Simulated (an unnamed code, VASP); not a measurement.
**FeSnRu2S4: VASP beside the unnamed code**

```
Fe Sn Ru S
1.0
     0.00000    5.42801    0.00000
     5.42801    0.00000    0.00000
     2.71401    2.71401   -5.33108
Fe Sn Ru S
1 1 2 4
Direct
  0.00000 0.00000 0.00000
  0.50000 0.50000 0.00000
  0.25000 0.75000 0.50000
  0.75000 0.25000 0.50000
  0.37700 0.37700 0.73600
  0.62300 0.11300 0.26400
  0.88700 0.88700 0.73600
  0.11300 0.62300 0.26400
```

Alike in both runs: task relaxation of cell and atoms; functional PBE; k mesh 4 × 4 × 4; no spin polarisation.

|  | VASP | unnamed code |
| --- | --- | --- |
| version | VASP 6.6.1 | unnamed code |
| potentials or method | VASP PAW PBE potentials, release 64 (Fe, Sn_d, Ru_pv, S) | PAW plane waves |
| plane-wave cutoff (eV) | 600 | 420 |
| occupations | fermi-dirac, width 0.1 eV | fermi-dirac |
| valence electrons in the cell | 74 | 86 |

The unnamed code gave:

```
gap on the k mesh at the Fermi level, each at its own relaxed structure (eV)  : none
relaxed volume (Å³/atom)                                                      : 19.15
relaxed length of the cell vector where the two differ most in proportion (Å) : 6.204
```

Problem. What did VASP give for the same quantities?

Solution. gap on the k mesh at the Fermi level, each at its own relaxed structure (eV): none; relaxed volume (Å³/atom): 19.16; relaxed length of the cell vector where the two differ most in proportion (Å): 6.212.

A gap of «none» marks a metal or a gap that the smearing closes. VASP's potentials hold 74 valence electrons a cell and the unnamed code's 86, so a difference there can come from the potentials and not from the codes.

Run times:

|  | VASP | unnamed code |
| --- | --- | --- |
| wall time | not given | 139 s |
| run on | 1 core | 1 thread |
| processor | Intel Xeon Platinum 8259CL (Skylake/Cascade Lake) | Arm Neoverse V2 |
| launch command | `mpirun -np 1 vasp_std > vasp.out` | `dft run input.yaml --threads 1 --pin off --max-ram 2560MiB --backend cpu --events-out ev --progress --plain --runs-dir out` |

Each run was timed once on a host shared with other jobs, which can slow it. The unnamed code's time covers its whole relaxation, of 12 steps. The unnamed code was a development build.
